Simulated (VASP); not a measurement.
# CoSi2 (Fm-3m) in VASP: a series of runs

CoSi2 is run at these levels: PBE; tasks: single point.

All numbers are computed with VASP 6.6.1; they aren't measurements. Logs are shortened: lines on timing, memory, paths and dates and some standing lists are left out, and cuts for length are marked.

**1. The cell of the first run**

It takes space group Fm-3m (No. 225, cubic). The conventional cell has a = 5.320 Å, b = 5.320 Å, c = 5.320 Å, α = 90.00°, β = 90.00°, γ = 90.00°. Co (site symmetry m-3m) has 8 Si at 2.30 Å within 3.0 Å. Within 3.0 Å of Si (site symmetry -43m) lie 4 Co at 2.30 Å and 6 Si at 2.66 Å.

**2. Single point, PBE**

File INCAR:

```
PREC = Accurate
ENCUT = 600
EDIFF = 1E-6
ISMEAR = 0
SIGMA = 0.1
LREAL = False
LASPH = True
NELM = 120
ALGO = Normal
ISIF = 2
LWAVE = False
LCHARG = False
GGA = PE
NBANDS = 16
GGA_COMPAT = False
```

File KPOINTS:

```
regular mesh
0
Gamma
  6 6 6
```

File POSCAR:

```
CoSi2
1.0
    0.0000000000      2.6600000000      2.6600000000
    2.6600000000      0.0000000000      2.6600000000
    2.6600000000      2.6600000000      0.0000000000
Co Si
1 2
Direct
    0.0000000000      0.0000000000      0.0000000000
    0.2500000000      0.2500000000      0.2500000000
    0.7500000000      0.7500000000      0.7500000000
```

Potentials or basis: VASP PAW PBE potentials, release 64 (Co, Si).

Run with:

```bash
cat potpaw_PBE.64/Co/POTCAR potpaw_PBE.64/Si/POTCAR > POTCAR
mpirun -np 1 vasp_std > vasp.out
```

OUTCAR:

```text
PREC = Accurate
   ENCUT = 600
   EDIFF = 1E-6
   ISMEAR = 0
   LREAL = False
   LASPH = True
   NELM = 120
   ISIF = 2
   GGA = PE

 ion  position               nearest neighbor table
   1  0.000  0.000  0.000-   3 2.30   3 2.30   3 2.30   2 2.30   3 2.30   2 2.30   2 2.30   2 2.30

   2  0.250  0.250  0.250-   1 2.30   1 2.30   1 2.30   1 2.30   3 2.66   3 2.66   3 2.66   3 2.66
                             3 2.66   3 2.66
   3  0.750  0.750  0.750-   1 2.30   1 2.30   1 2.30   1 2.30   2 2.66   2 2.66   2 2.66   2 2.66
                             2 2.66   2 2.66

  LATTYP: Found a face centered cubic cell.
 ALAT       =     5.3200000000

  Lattice vectors:

 A1 = (   0.0000000000,   2.6600000000,   2.6600000000)
 A2 = (   2.6600000000,   0.0000000000,   2.6600000000)
 A3 = (   2.6600000000,   2.6600000000,   0.0000000000)

Analysis of symmetry for initial positions (statically):
=====================================================================
 Subroutine PRICEL returns:
 Original cell was already a primitive cell.

 Routine SETGRP: Setting up the symmetry group for a
 face centered cubic supercell.

 Subroutine GETGRP returns: Found 48 space group operations
 (whereof 48 operations were pure point group operations)
 out of a pool of 48 trial point group operations.

The static configuration has the point symmetry O_h .

Analysis of symmetry for dynamics (positions and initial velocities):
=====================================================================
 Subroutine PRICEL returns:
 Original cell was already a primitive cell.

 Routine SETGRP: Setting up the symmetry group for a
 face centered cubic supercell.

 Subroutine GETGRP returns: Found 48 space group operations
 (whereof 48 operations were pure point group operations)
 out of a pool of 48 trial point group operations.

The dynamic configuration has the point symmetry O_h .

 Subroutine INISYM returns: Found 48 space group operations
 (whereof 48 operations are pure point group operations),
 and found     1 'primitive' translations

----------------------------------------------------------------------------------------

                                     Primitive cell

  volume of cell :      37.6422

  direct lattice vectors                    reciprocal lattice vectors
     0.000000000  2.660000000  2.660000000    -0.187969925  0.187969925  0.187969925
     2.660000000  0.000000000  2.660000000     0.187969925 -0.187969925  0.187969925
     2.660000000  2.660000000  0.000000000     0.187969925  0.187969925 -0.187969925

  length of vectors
     3.761808076  3.761808076  3.761808076     0.325573460  0.325573460  0.325573460

  position of ions in fractional coordinates (direct lattice)
     0.000000000  0.000000000  0.000000000
     0.250000000  0.250000000  0.250000000
     0.750000000  0.750000000  0.750000000

  ion indices of the primitive-cell ions
   primitive index   ion index
                 1           1
                 2           2
                 3           3

----------------------------------------------------------------------------------------

 KPOINTS: regular mesh

Automatic generation of k-mesh.
 Grid dimensions read from file:
 generate k-points for:    6    6    6

 Generating k-lattice:

  Cartesian coordinates                     Fractional coordinates (reciprocal lattice)
    -0.031328321  0.031328321  0.031328321     0.166666667  0.000000000  0.000000000
     0.031328321 -0.031328321  0.031328321     0.000000000  0.166666667  0.000000000
     0.031328321  0.031328321 -0.031328321     0.000000000  0.000000000  0.166666667

  Length of vectors
     0.054262243  0.054262243  0.054262243

  Shift w.r.t. Gamma in fractional coordinates (k-lattice)
     0.000000000  0.000000000  0.000000000

 Subroutine IBZKPT returns following result:
 ===========================================

 Found     16 irreducible k-points:

 Following reciprocal coordinates:
            Coordinates               Weight
  0.000000  0.000000  0.000000      1.000000
  0.166667  0.000000  0.000000      8.000000
  0.333333  0.000000  0.000000      8.000000
  0.500000  0.000000  0.000000      4.000000
  0.166667  0.166667  0.000000      6.000000
  0.333333  0.166667  0.000000     24.000000
[... 8 lines left out ...]
 -0.333333  0.333333  0.166667     24.000000
 -0.333333  0.500000  0.166667     12.000000
   k-points           NKPTS =     16   k-points in BZ     NKDIM =     16   number of bands    NBANDS=     16
   number of dos      NEDOS =    301   number of ions     NIONS =      3
   total plane-waves  NPLWV =  27000
   dimension x,y,z NGX =    30 NGY =   30 NGZ =   30
   dimension x,y,z NGXF=    60 NGYF=   60 NGZF=   60
   ions per type =               1   2
   NGX,Y,Z   is equivalent  to a cutoff of  13.26, 13.26, 13.26 a.u.
   NGXF,Y,Z  is equivalent  to a cutoff of  26.52, 26.52, 26.52 a.u.
 SYSTEM =  unknown system
   PREC   = accura    normal or accurate (medium, high low for compatibility)
   ISTART =      0    job   : 0-new  1-cont  2-samecut
   ICHARG =      2    charge: 1-file 2-atom 10-const
   ISPIN  =      1    spin polarized calculation?
   LNONCOLLINEAR =      F non collinear calculations
   LSORBIT =      F    spin-orbit coupling
   LASPH  =      T    aspherical Exc in radial PAW
   ENCUT  =  600.0 eV  44.10 Ry    6.64 a.u.   7.51  7.51  7.51*2*pi/ulx,y,z
   NELM   =    120;   NELMIN=  2; NELMDL= -5     # of ELM steps
   EDIFF  = 0.1E-05   stopping-criterion for ELM
   LREAL  =      F    real-space projection
   EDIFFG = 0.1E-04   stopping-criterion for IOM
   NSW    =      0    number of steps for IOM
   IBRION =     -1    ionic relax: 0-MD 1-quasi-New 2-CG
   NFREE  =      0    steps in history (QN), initial steepest desc. (CG)
   ISIF   =      2    stress and relaxation
   ISYM   =      2    0-nonsym 1-usesym 2-fastsym
   POTIM  = 0.5000    time-step for ionic-motion
   TEBEG  =    0.0;   TEEND  =   0.0 temperature during run
   PSTRESS=    0.0 pullay stress
   NELECT =      17.0000    total number of electrons
   NUPDOWN=      -1.0000    fix difference up-down
   EMIN   =  10.00;   EMAX   =-10.00  energy-range for DOS
   EFERMI =   0.00;   METHOD = LEGACY
   ISMEAR =     0;   SIGMA  =   0.10  broadening in eV -4-tet -1-fermi 0-gaus
   EFERMI_NEDOS =   21; number of points for ismear=-14 and -15
   IALGO  =     38    algorithm
   IMIX   =      4    mixing-type and parameters
     AMIX     =   0.40;   BMIX     =  1.00
     AMIX_MAG =   1.60;   BMIX_MAG =  1.00
  volume/ion in A,a.u.               =      12.55        84.67
  Fermi-wavevector in a.u.,A,eV,Ry     =   1.256029  2.373550 21.464655  1.577608
  Thomas-Fermi vector in A             =   2.389756
   LORBIT       =      0    0 simple, 1 ext, 2 COOP (PROOUT), +10 PAW based schemes
   GGA     = PE    functional components
   LHFCALC =     F    Hartree Fock is set to
   AEXX    =    0.0000 exact exchange contribution
   IVDW    =     0    specifies the selected vdW correction
   LEPSILON=     F    determine dielectric tensor
   LRPA    =     F    only Hartree local field effects (RPA)
 non-spin polarized calculation
 Gauss-broadening in eV      SIGMA  =   0.10
  energy-cutoff  :      600.00
  volume of cell :       37.64
 maximum number of plane-waves:      1278
   NGX = 15   NGY = 15   NGZ = 15

 number of electron      17.0000002 magnetization

 Free energy of the ion-electron system (eV)
  ---------------------------------------------------
  ext. energy  EPLUGINS =         0.00000000
  ---------------------------------------------------
  free energy    TOTEN  =       -19.27963902 eV

  energy without entropy =      -19.27119085  energy(sigma->0) =      -19.27541493

 E-fermi :  10.5032     XC(G=0): -11.8398

 val. band max:       10.1350192954   @ k =  -0.1667   0.1667   0.0000
 cond. band min:      10.5123266480   @ k =  -0.3333   0.1667   0.0000
 fundamental gap:      0.3773073526
 Fermi energy:        10.5031852148

 k-point     1 :       0.0000    0.0000    0.0000
  band No.  band energies     occupation
      1      -2.9148      2.00000
      2       6.2016      2.00000
      3       6.2016      2.00000
      4       6.2016      2.00000
      5       8.3982      2.00000
      6       8.3982      2.00000
[... 8 lines left out ...]
     15      16.1230      0.00000
     16      16.1230      0.00000

 k-point     2 :       0.1667    0.0000    0.0000
  band No.  band energies     occupation
      1      -2.4883      2.00000
      2       5.2568      2.00000
      3       6.3450      2.00000
      4       6.3450      2.00000
      5       8.2945      2.00000
      6       8.2945      2.00000
[... 8 lines left out ...]
     15      15.9726      0.00000
     16      16.7755      0.00000

 k-point     3 :       0.3333    0.0000    0.0000
  band No.  band energies     occupation
      1      -1.2446      2.00000
      2       3.1253      2.00000
      3       6.6087      2.00000
      4       6.6087      2.00000
      5       8.3268      2.00000
      6       8.3268      2.00000
[... 8 lines left out ...]
     15      18.4287      0.00000
     16      19.2338      0.00000

 k-point     4 :       0.5000    0.0000    0.0000
  band No.  band energies     occupation
      1       0.4519      2.00000
      2       1.0133      2.00000
      3       6.6966      2.00000
      4       6.6966      2.00000
      5       8.1527      2.00000
      6       8.6915      2.00000
[... 8 lines left out ...]
     15      20.8281      0.00000
     16      21.6259      0.00000

 k-point     5 :       0.1667    0.1667    0.0000
  band No.  band energies     occupation
      1      -2.3463      2.00000
      2       5.4067      2.00000
      3       6.2363      2.00000
      4       6.2363      2.00000
      5       7.8244      2.00000
      6       8.5400      2.00000
[... 8 lines left out ...]
     15      17.4412      0.00000
     16      17.4412      0.00000

 k-point     6 :       0.3333    0.1667    0.0000
  band No.  band energies     occupation
      1      -1.3752      2.00000
      2       4.0089      2.00000
      3       6.3958      2.00000
      4       6.4061      2.00000
      5       7.2757      2.00000
      6       8.6600      2.00000
[... 8 lines left out ...]
     15      19.7657      0.00000
     16      20.0485      0.00000

 k-point     7 :       0.5000    0.1667    0.0000
  band No.  band energies     occupation
      1       0.3114      2.00000
      2       1.8302      2.00000
      3       6.0555      2.00000
      4       6.6874      2.00000
      5       7.2251      2.00000
      6       8.4513      2.00000
[... 8 lines left out ...]
     15      21.1179      0.00000
     16      21.7224      0.00000

 k-point     8 :      -0.3333    0.1667    0.0000
  band No.  band energies     occupation
      1      -0.3134      2.00000
      2       2.5397      2.00000
      3       5.7060      2.00000
      4       7.0000      2.00000
      5       7.8087      2.00000
      6       7.8565      2.00000
[... 8 lines left out ...]
     15      18.6556      0.00000
     16      20.7680      0.00000

 k-point     9 :      -0.1667    0.1667    0.0000
  band No.  band energies     occupation
      1      -1.7887      2.00000
      2       4.3798      2.00000
      3       5.9450      2.00000
      4       6.7582      2.00000
      5       7.8514      2.00000
      6       8.4897      2.00000
[... 8 lines left out ...]
     15      17.3385      0.00000
     16      19.8108      0.00000

 k-point    10 :       0.3333    0.3333    0.0000
  band No.  band energies     occupation
      1      -0.6978      2.00000
      2       4.3059      2.00000
      3       5.5822      2.00000
      4       6.4232      2.00000
      5       6.4232      2.00000
      6       8.8380      2.00000
[... 8 lines left out ...]
     15      18.8398      0.00000
     16      21.9054      0.00000

 k-point    11 :       0.5000    0.3333    0.0000
  band No.  band energies     occupation
      1       0.6756      2.00000
      2       3.1935      2.00000
      3       4.2602      2.00000
      4       6.4092      2.00000
      5       6.6638      2.00000
      6       8.3902      2.00000
[... 8 lines left out ...]
     15      21.5495      0.00000
     16      22.2660      0.00000

 k-point    12 :      -0.3333    0.3333    0.0000
  band No.  band energies     occupation
      1       1.3009      2.00000
      2       2.0990      2.00000
      3       4.1079      2.00000
      4       6.7273      2.00000
      5       7.0339      2.00000
      6       7.8672      2.00000
[... 8 lines left out ...]
     15      19.5219      0.00000
     16      20.2306      0.00000

 k-point    13 :       0.5000    0.5000    0.0000
  band No.  band energies     occupation
      1       1.2397      2.00000
      2       3.0523      2.00000
      3       3.8766      2.00000
      4       6.6500      2.00000
      5       6.6500      2.00000
      6       8.3622      2.00000
[... 8 lines left out ...]
     15      21.5169      0.00000
     16      22.7122      0.00000

 k-point    14 :       0.5000    0.3333    0.1667
  band No.  band energies     occupation
      1      -0.1773      2.00000
      2       3.2659      2.00000
      3       5.3506      2.00000
      4       6.0680      2.00000
      5       7.2058      2.00000
      6       8.1915      2.00000
[... 8 lines left out ...]
     15      20.1997      0.00000
     16      20.9428      0.00000

 k-point    15 :      -0.3333    0.3333    0.1667
  band No.  band energies     occupation
      1       1.4901      2.00000
      2       1.7538      2.00000
      3       5.0197      2.00000
      4       5.2795      2.00000
      5       7.5830      2.00000
      6       8.1385      2.00000
[... 8 lines left out ...]
     15      19.2638      0.00000
     16      22.8395      0.00000

 k-point    16 :      -0.3333    0.5000    0.1667
  band No.  band energies     occupation
      1       1.6712      2.00000
      2       2.8492      2.00000
      3       3.5907      2.00000
      4       5.1116      2.00000
      5       7.5774      2.00000
      6       8.2454      2.00000
[... 8 lines left out ...]
     15      21.4391      0.00000
     16      22.3575      0.00000

------------------------ aborting loop because EDIFF is reached ----------------------------------------

  FORCE on cell =-STRESS in cart. coord.  units (eV):
  Direction    XX          YY          ZZ          XY          YZ          ZX
  --------------------------------------------------------------------------------------
  -------------------------------------------------------------------------------------
  Total        0.9544560      0.9544560      0.9544560      0.0000000      0.0000000     -0.0000000
  in kB       40.6248323     40.6248323     40.6248323      0.0000000      0.0000000     -0.0000000
  external PRESSURE =      40.6248323 kB  Pullay stress =       0.0000000 kB

 VOLUME and BASIS-vectors are now :
 -----------------------------------------------------------------------------
  energy-cutoff  :      600.00
  volume of cell :       37.64
      direct lattice vectors                 reciprocal lattice vectors
     0.000000000  2.660000000  2.660000000    -0.187969925  0.187969925  0.187969925
     2.660000000  0.000000000  2.660000000     0.187969925 -0.187969925  0.187969925
     2.660000000  2.660000000  0.000000000     0.187969925  0.187969925 -0.187969925

 POSITION                                       TOTAL-FORCE (eV/Angst)
 -----------------------------------------------------------------------------------
      0.00000      0.00000      0.00000         0.000000     -0.000000     -0.000000
      1.33000      1.33000      1.33000        -0.000000     -0.000000     -0.000000
      3.99000      3.99000      3.99000         0.000000      0.000000      0.000000
 -----------------------------------------------------------------------------------
    total drift:                                0.000000     -0.000000     -0.000000

  FREE ENERGIE OF THE ION-ELECTRON SYSTEM (eV)
  ---------------------------------------------------
  free  energy   TOTEN  =       -19.2796390213 eV

  energy  without entropy=      -19.2711908468  energy(sigma->0) =      -19.27541493
```

Wall time 17 s (1 thread of Intel Xeon 8481C, shared host); peak memory 0.17 GiB.

Results:

- Free energy: -19.2796 eV
- Pressure: 4.1 GPa
- Band gap on the k mesh: zero (an odd number of electrons rules out a gap without spin polarisation)

Levels at points of the mesh, in eV from the Fermi level:
```csv
k point,band 5,band 6,band 7,band 8,band 9,band 10,band 11,band 12,band 13,band 14
"(0.00, 0.00, 0.00)",-2.10,-2.10,0.82,3.32,3.32,3.32,3.36,3.36,3.36,5.62
"(0.50, 0.00, 0.00)",-2.35,-1.81,-1.81,-0.62,-0.62,2.63,3.34,3.34,4.39,10.32
"(0.50, 0.50, 0.00)",-3.85,-2.14,-2.14,-2.10,-1.51,1.53,2.80,8.44,9.66,9.66
```

Caveat: the cell stands under pressure; an odd number of electrons without spin polarisation forces a metal; a magnetic or distorted state may lie lower.

[end of part 1 of 2]

The gap in the log of VASP goes by the Fermi energy; the results here count the filled bands.